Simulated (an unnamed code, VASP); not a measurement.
# One calculation of Fe2Ge, two programs

```
Ge Fe
1.0
     4.21843    0.00000    0.00000
    -2.10921    3.65326    0.00000
     0.00000    0.00000    2.66103
Ge Fe
1 2
Direct
  0.00000 0.00000 0.00000
  0.33333 0.66667 0.50000
  0.66667 0.33333 0.50000
```

Change from the starting cell: volume scaled by 1.04.

Alike in both runs: task single point; functional PBEsol; k mesh 7 × 7 × 10; occupations fermi-dirac, width 0.05 eV; collinear spin.

|  | VASP | unnamed code |
| --- | --- | --- |
| version | VASP 6.6.1 | unnamed code |
| potentials or method | VASP PAW PBE potentials, release 64 (Ge_d, Fe), cutoff 520 eV | all-electron LAPW, scalar-relativistic |

The unnamed code gave:

| Property | Result |
| --- | --- |
| gap on the k mesh at the Fermi level (eV) | none |
| pressure (GPa) | -10.9 |
| traceless stress, the component that is largest in VASP (GPa) | 0.13 |
| net moment per atom (μB) | 1.74 |
| size of the moment on the site where the two differ most (μB) | 2.59 |

Problem. Which values does VASP return?

Solution. gap on the k mesh at the Fermi level (eV): none; pressure (GPa): -10.9; traceless stress, the component that is largest in VASP (GPa): 0.29; net moment per atom (μB): 1.74; size of the moment on the site where the two differ most (μB): 2.55.

VASP's potentials were made for PBE, not for PBEsol. Site moments also hang on the region over which each program counts them. A gap of «none» marks a metal or a gap that the smearing closes. The unnamed code ran all-electron here, and VASP with PAW potentials.

How long it took:

- unnamed code: 33 s of wall time on 4 threads of an Intel Xeon Platinum 8259CL (Skylake/Cascade Lake), started by `dft run input.yaml --threads 4 --pin off --max-ram 12288MiB --backend cpu --events-out ev --progress --plain --runs-dir out`.

Each time is that of a single run on a host shared with other jobs, which can slow it. A time includes anything else that the run computed. The unnamed code was a development build. These times show the scale of the cost.
